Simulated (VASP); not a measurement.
Write the native input for VASP 6.6.1 that does the following.

```yaml
Task: single point
Functional: r2SCAN
Potentials_or_basis: VASP PAW PBE potentials, release 64 (Sn_d, Se)
Cutoff: 550 eV
k_mesh: 6 × 6 × 6
Occupations: gaussian, width 0.01 eV
Spin: no spin polarisation
Dipole_correction: no
Further_INCAR_settings: ALGO = Normal; EDIFF = 1e-06; NBANDS = 17
```

SnSe:

```xyz
2
Lattice="0.0000 3.0100 3.0100 3.0100 0.0000 3.0100 3.0100 3.0100 0.0000" Properties=species:S:1:pos:R:3 pbc="T T T"
Sn    0.0000    0.0000    0.0000
Se    3.0100    3.0100    3.0100
```

One way to write it, as run:

POSCAR

```
SnSe
1.0
    0.0000000000      3.0100000000      3.0100000000
    3.0100000000      0.0000000000      3.0100000000
    3.0100000000      3.0100000000      0.0000000000
Sn Se
1 1
Direct
    0.0000000000      0.0000000000      0.0000000000
    0.5000000000      0.5000000000      0.5000000000
```

INCAR.step1

```
PREC = Accurate
ENCUT = 550
ISMEAR = 0
SIGMA = 0.01
LREAL = False
LASPH = True
NELM = 120
NBANDS = 17
GGA = PE
ALGO = Normal
EDIFF = 1E-5
LWAVE = True
LCHARG = False
GGA_COMPAT = False
```

INCAR.step2

```
PREC = Accurate
ENCUT = 550
EDIFF = 1E-6
ISMEAR = 0
SIGMA = 0.01
LREAL = False
LASPH = True
NELM = 120
ALGO = Normal
ISIF = 2
LWAVE = False
LCHARG = False
METAGGA = R2SCAN
LMIXTAU = True
NBANDS = 17
ISTART = 1
GGA_COMPAT = False
```

KPOINTS

```
Automatic mesh
0
Gamma
  6 6 6
```

Potentials or basis: VASP PAW PBE potentials, release 64 (Sn_d, Se).

The run is started by

```console
$ cat potpaw_PBE.64/Sn_d/POTCAR potpaw_PBE.64/Se/POTCAR > POTCAR
$ cp INCAR.step1 INCAR
$ mpirun -np 1 vasp_std > vasp.out
$ cp INCAR.step2 INCAR
$ mpirun -np 1 vasp_std > vasp.out
```

Results of the run:

- Pressure: -0.4 GPa
- Band gap on the k mesh: 0.45 eV

Caveat: semilocal functionals underestimate gaps, and a narrow one can read as zero; the PAW data sets were made with another functional, which shifts forces and pressure a little; spin-orbit coupling is left out, which moves the levels of the heavy elements.

It took 75 s on 1 thread of Intel Xeon 8481C, on a shared host, peak memory 0.22 GiB.
